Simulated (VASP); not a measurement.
# CuAu (P4/mmm) in VASP: single point with PBEsol+D4

Aim: the single point of CuAu with PBEsol+D4.

Everything below comes from runs of VASP 6.6.1. Logs are shortened: lines on timing, memory, paths and dates and some standing lists are left out, and cuts for length are marked.

### Step 1. The cell of the first run

The structure is tetragonal, space group P4/mmm (No. 123). Conventional cell: a = 2.811 Å, b = 2.811 Å, c = 3.685 Å, α = 90.00°, β = 90.00°, γ = 90.00°. Within 3.7 Å of Cu (site symmetry 4/mmm) lie 8 Au at 2.71 Å and 6 Cu at 2.81 to 3.69 Å. Within 3.7 Å of Au (site symmetry 4/mmm) lie 8 Cu at 2.71 Å and 6 Au at 2.81 to 3.69 Å.

### Step 2. Single point, PBEsol+D4

The input, INCAR:

```
SYSTEM = CuAu
ALGO = Normal ; EDIFF = 1E-6
ENCUT = 600 ; GGA = PS
GGA_COMPAT = .FALSE. ; ISIF = 2
ISMEAR = 0 ; ISYM = 0
IVDW = 13 ; LASPH = .TRUE.
LCHARG = .TRUE. ; LELF = .TRUE.
LREAL = .FALSE. ; LVHAR = .TRUE.
LWAVE = .FALSE. ; NBANDS = 18
NELM = 120 ; PREC = Accurate
SIGMA = 0.05
```

The input, KPOINTS:

```
k-points
0
G
  8 8 6
  0 0 0
```

The input, POSCAR:

```
CuAu
1.0
    2.8107490000      0.0000000000      0.0000000000
    0.0000000000      2.8107490000      0.0000000000
    0.0000000000      0.0000000000      3.6850000000
Cu Au
1 1
Direct
    0.5000000000      0.5000000000      0.5000000000
    0.0000000000      0.0000000000      0.0000000000
```

Potentials or basis: VASP PAW PBE potentials, release 64 (Cu, Au).

Run with:

```bash
$ cat potpaw_PBE.64/Cu/POTCAR potpaw_PBE.64/Au/POTCAR > POTCAR
$ mpirun -np 1 vasp_std > vasp.out
```

OUTCAR:

```text
SYSTEM = CuAu
   EDIFF = 1E-6
   ENCUT = 600
   GGA = PS
   ISIF = 2
   ISMEAR = 0
   ISYM = 0
   IVDW = 13
   LASPH = .TRUE.
   LREAL = .FALSE.
   NELM = 120
   PREC = Accurate

 ion  position               nearest neighbor table
   1  0.500  0.500  0.500-   2 2.71   2 2.71   2 2.71   2 2.71   2 2.71   2 2.71   2 2.71   2 2.71

   2  0.000  0.000  0.000-   1 2.71   1 2.71   1 2.71   1 2.71   1 2.71   1 2.71   1 2.71   1 2.71

IMPORTANT INFORMATION: All symmetrisations will be switched off!
NOSYMM: (Re-)initialisation of all symmetry stuff for point group C_1.

----------------------------------------------------------------------------------------

                                     Primitive cell

  volume of cell :      29.1126

  direct lattice vectors                    reciprocal lattice vectors
     2.810749000  0.000000000  0.000000000     0.355777054  0.000000000  0.000000000
     0.000000000  2.810749000  0.000000000     0.000000000  0.355777054  0.000000000
     0.000000000  0.000000000  3.685000000     0.000000000  0.000000000  0.271370421

  length of vectors
     2.810749000  2.810749000  3.685000000     0.355777054  0.355777054  0.271370421

  position of ions in fractional coordinates (direct lattice)
     0.500000000  0.500000000  0.500000000
     0.000000000  0.000000000  0.000000000

  ion indices of the primitive-cell ions
   primitive index   ion index
                 1           1
                 2           2

----------------------------------------------------------------------------------------

 KPOINTS: k-points

Automatic generation of k-mesh.
 Grid dimensions read from file:
 generate k-points for:    8    8    6

 Generating k-lattice:

  Cartesian coordinates                     Fractional coordinates (reciprocal lattice)
     0.044472132  0.000000000  0.000000000     0.125000000  0.000000000  0.000000000
     0.000000000  0.044472132  0.000000000     0.000000000  0.125000000  0.000000000
     0.000000000  0.000000000  0.045228403     0.000000000  0.000000000  0.166666667

  Length of vectors
     0.044472132  0.044472132  0.045228403

  Shift w.r.t. Gamma in fractional coordinates (k-lattice)
     0.000000000  0.000000000  0.000000000

 Subroutine IBZKPT returns following result:
 ===========================================

 Found    196 irreducible k-points:

 Following reciprocal coordinates:
            Coordinates               Weight
  0.000000  0.000000  0.000000      1.000000
  0.125000  0.000000  0.000000      2.000000
  0.000000  0.125000  0.000000      2.000000
  0.250000  0.000000  0.000000      2.000000
  0.000000  0.250000  0.000000      2.000000
  0.375000  0.000000  0.000000      2.000000
[... 16 lines left out ...]
 -0.250000  0.250000  0.000000      2.000000
  0.375000  0.250000  0.000000      2.000000
 [... further k-points ...]
   k-points           NKPTS =    196   k-points in BZ     NKDIM =    196   number of bands    NBANDS=     18
   number of dos      NEDOS =    301   number of ions     NIONS =      2
   total plane-waves  NPLWV =  17280
   dimension x,y,z NGX =    24 NGY =   24 NGZ =   30
   dimension x,y,z NGXF=    48 NGYF=   48 NGZF=   60
   ions per type =               1   1
   NGX,Y,Z   is equivalent  to a cutoff of  14.20, 14.20, 13.53 a.u.
   NGXF,Y,Z  is equivalent  to a cutoff of  28.39, 28.39, 27.07 a.u.
 SYSTEM =  CuAu
   PREC   = accura    normal or accurate (medium, high low for compatibility)
   ISTART =      0    job   : 0-new  1-cont  2-samecut
   ICHARG =      2    charge: 1-file 2-atom 10-const
   ISPIN  =      1    spin polarized calculation?
   LNONCOLLINEAR =      F non collinear calculations
   LSORBIT =      F    spin-orbit coupling
   LASPH  =      T    aspherical Exc in radial PAW
   ENCUT  =  600.0 eV  44.10 Ry    6.64 a.u.   5.61  5.61  7.36*2*pi/ulx,y,z
   NELM   =    120;   NELMIN=  2; NELMDL= -5     # of ELM steps
   EDIFF  = 0.1E-05   stopping-criterion for ELM
   LREAL  =      F    real-space projection
   EDIFFG = 0.1E-04   stopping-criterion for IOM
   NSW    =      0    number of steps for IOM
   IBRION =     -1    ionic relax: 0-MD 1-quasi-New 2-CG
   NFREE  =      0    steps in history (QN), initial steepest desc. (CG)
   ISIF   =      2    stress and relaxation
   ISYM   =      0    0-nonsym 1-usesym 2-fastsym
   POTIM  = 0.5000    time-step for ionic-motion
   TEBEG  =    0.0;   TEEND  =   0.0 temperature during run
   PSTRESS=    0.0 pullay stress
   NELECT =      22.0000    total number of electrons
   NUPDOWN=      -1.0000    fix difference up-down
   EMIN   =  10.00;   EMAX   =-10.00  energy-range for DOS
   EFERMI =   0.00;   METHOD = LEGACY
   ISMEAR =     0;   SIGMA  =   0.05  broadening in eV -4-tet -1-fermi 0-gaus
   EFERMI_NEDOS =   21; number of points for ismear=-14 and -15
   IALGO  =     38    algorithm
   IMIX   =      4    mixing-type and parameters
     AMIX     =   0.40;   BMIX     =  1.00
     AMIX_MAG =   1.60;   BMIX_MAG =  1.00
  volume/ion in A,a.u.               =      14.56        98.23
  Fermi-wavevector in a.u.,A,eV,Ry     =   1.491152  2.817868 30.253012  2.223534
  Thomas-Fermi vector in A             =   2.603843
   LORBIT       =      0    0 simple, 1 ext, 2 COOP (PROOUT), +10 PAW based schemes
   GGA     = PS    functional components
   LHFCALC =     F    Hartree Fock is set to
   AEXX    =    0.0000 exact exchange contribution
   IVDW    =    13    specifies the selected vdW correction
   LEPSILON=     F    determine dielectric tensor
   LRPA    =     F    only Hartree local field effects (RPA)
 non-spin polarized calculation
 Gauss-broadening in eV      SIGMA  =   0.05
  energy-cutoff  :      600.00
  volume of cell :       29.11
 maximum number of plane-waves:       991
 NGX is ok and might be reduce to    24

 number of electron      22.0000014 magnetization

 Free energy of the ion-electron system (eV)
  ---------------------------------------------------
  ext. energy  EPLUGINS =         0.00000000
  ---------------------------------------------------
  free energy    TOTEN  =        -8.33551526 eV

  energy without entropy =       -8.33491491  energy(sigma->0) =       -8.33521509

 E-fermi :   8.5688     XC(G=0): -12.8337

 val. band max:        8.5372097113   @ k =   0.1250   0.5000   0.1667
 cond. band min:       8.6229903661   @ k =   0.2500   0.0000   0.3333
 fundamental gap:      0.0857806548
 Fermi energy:         8.5687816825

 k-point     1 :       0.0000    0.0000    0.0000
  band No.  band energies     occupation
      1      -1.2788      2.00000
      2       1.9604      2.00000
      3       2.1025      2.00000
      4       4.5010      2.00000
      5       4.5010      2.00000
      6       5.5826      2.00000
[... 10 lines left out ...]
     17      25.3234      0.00000
     18      25.9387      0.00000

 k-point     2 :       0.1250    0.0000    0.0000
  band No.  band energies     occupation
      1      -0.9194      2.00000
      2       2.1184      2.00000
      3       2.3312      2.00000
      4       4.2839      2.00000
      5       4.5857      2.00000
      6       5.4294      2.00000
[... 10 lines left out ...]
     17      26.0020      0.00000
     18      27.8298      0.00000

 k-point     3 :       0.0000    0.1250    0.0000
  band No.  band energies     occupation
      1      -0.9194      2.00000
      2       2.1184      2.00000
      3       2.3312      2.00000
      4       4.2839      2.00000
      5       4.5857      2.00000
      6       5.4294      2.00000
[... 10 lines left out ...]
     17      26.0020      0.00000
     18      27.8283      0.00000

 k-point     4 :       0.2500    0.0000    0.0000
  band No.  band energies     occupation
      1       0.0508      2.00000
      2       2.4345      2.00000
      3       3.0446      2.00000
      4       3.7450      2.00000
      5       4.8184      2.00000
      6       5.0430      2.00000
[... 10 lines left out ...]
     17      24.7025      0.00000
     18      26.8369      0.00000

 k-point     5 :       0.0000    0.2500    0.0000
  band No.  band energies     occupation
      1       0.0508      2.00000
      2       2.4345      2.00000
      3       3.0446      2.00000
      4       3.7450      2.00000
      5       4.8184      2.00000
      6       5.0430      2.00000
[... 10 lines left out ...]
     17      24.7025      0.00000
     18      26.8369      0.00000

 k-point     6 :       0.3750    0.0000    0.0000
  band No.  band energies     occupation
      1       1.2446      2.00000
      2       2.8617      2.00000
      3       3.2267      2.00000
      4       3.8091      2.00000
      5       4.6544      2.00000
      6       5.1223      2.00000
[... 307 lines left out ...]
 k-point    21 :      -0.1250    0.5000    0.0000
  band No.  band energies     occupation
      1       2.2601      2.00000
      2       2.9769      2.00000
      3       3.2343      2.00000
      4       3.2670      2.00000
      5       4.4475      2.00000
      6       5.0215      2.00000
[... 10 lines left out ...]
     17      22.0187      0.00000
     18      23.2178      0.00000

 k-point    22 :       0.2500    0.2500    0.0000
  band No.  band energies     occupation
      1       1.2305      2.00000
      2       3.0255      2.00000
      3       3.5545      2.00000
      4       3.5569      2.00000
      5       3.7973      2.00000
      6       4.5408      2.00000
[... 10 lines left out ...]
     17      24.4747      0.00000
     18      24.6515      0.00000

 k-point    23 :      -0.2500    0.2500    0.0000
  band No.  band energies     occupation
      1       1.2305      2.00000
      2       3.0255      2.00000
      3       3.5545      2.00000
      4       3.5569      2.00000
      5       3.7973      2.00000
      6       4.5408      2.00000
[... 10 lines left out ...]
     17      24.4747      0.00000
     18      24.6515      0.00000

 k-point    24 :       0.3750    0.2500    0.0000
  band No.  band energies     occupation
      1       2.0235      2.00000
      2       2.9340      2.00000
      3       3.0807      2.00000
      4       3.6075      2.00000
      5       3.9688      2.00000
      6       5.3161      2.00000
[... 10 lines left out ...]
     17      21.8908      0.00000
     18      22.4067      0.00000

 [... further k-points ...]

------------------------ aborting loop because EDIFF is reached ----------------------------------------

  DFT-D4 for vdW energy calculation

  Edisp (eV):   -0.69066

  FORCE on cell =-STRESS in cart. coord.  units (eV):
  Direction    XX          YY          ZZ          XY          YZ          ZX
  --------------------------------------------------------------------------------------
  -------------------------------------------------------------------------------------
  Total      -1.03053    -1.03053    -1.48746    -0.00000    -0.00000     0.00000
  in kB     -56.71393   -56.71391   -81.86028    -0.00001    -0.00008     0.00008
  external pressure =      -65.10 kB  Pullay stress =        0.00 kB

 VOLUME and BASIS-vectors are now :
 -----------------------------------------------------------------------------
  energy-cutoff  :      600.00
  volume of cell :       29.11
      direct lattice vectors                 reciprocal lattice vectors
     2.810749000  0.000000000  0.000000000     0.355777054  0.000000000  0.000000000
     0.000000000  2.810749000  0.000000000     0.000000000  0.355777054  0.000000000
     0.000000000  0.000000000  3.685000000     0.000000000  0.000000000  0.271370421

 POSITION                                       TOTAL-FORCE (eV/Angst)
 -----------------------------------------------------------------------------------
      1.40537      1.40537      1.84250         0.000001     -0.000000      0.000000
      0.00000      0.00000      0.00000        -0.000001      0.000000     -0.000000
 -----------------------------------------------------------------------------------
    total drift:                               -0.000001     -0.000001     -0.000001

  FREE ENERGIE OF THE ION-ELECTRON SYSTEM (eV)
  ---------------------------------------------------
  free  energy   TOTEN  =        -9.0261802102 eV

  energy  without entropy=       -9.0255798584  energy(sigma->0) =       -9.02588003
```

Wall time 52 s (1 thread of Intel Xeon (Emerald Rapids), shared host); peak memory 0.26 GiB.

Results:

| Item | Value |
| --- | --- |
| Free energy | -9.0262 eV |
| Pressure | -6.5 GPa |
| Band gap on the k mesh | zero (bands 11 and 12 overlap by 7.30 eV) |
| Dispersion energy per atom | -0.345 eV |

Stress tensor (GPa, compression positive):
```
-5.67  0.00  0.00
 0.00 -5.67  0.00
 0.00  0.00 -8.19
```

Levels at points of the mesh, in eV from the Fermi level:
```tsv
k point	band 9	band 10	band 11	band 12	band 13	band 14
(0.00, 0.00, 0.00)	-1.70	-1.49	-1.49	2.02	7.98	9.95
(0.50, 0.00, 0.00)	-2.43	-2.22	-0.89	-0.15	9.35	9.43
(0.00, 0.50, 0.00)	-2.43	-2.22	-0.89	-0.15	9.35	9.43
(0.50, 0.50, 0.00)	-1.39	-1.39	0.59	0.59	5.09	6.82
(0.00, 0.00, 0.50)	-2.37	-2.36	-2.36	-2.00	14.31	14.52
(0.50, 0.00, 0.50)	-1.61	-1.56	-1.12	-1.12	2.63	4.35
(0.00, 0.50, 0.50)	-1.61	-1.56	-1.12	-1.12	2.63	4.35
(0.50, 0.50, 0.50)	-1.65	-1.63	5.30	5.44	5.44	6.10
```

Caveat: the cell stands under tension; the PAW data sets were made with another functional, which shifts forces and pressure a little; spin-orbit coupling is left out, which moves the levels of the heavy elements.

The gap in the log of VASP goes by the Fermi energy; the results here count the filled bands.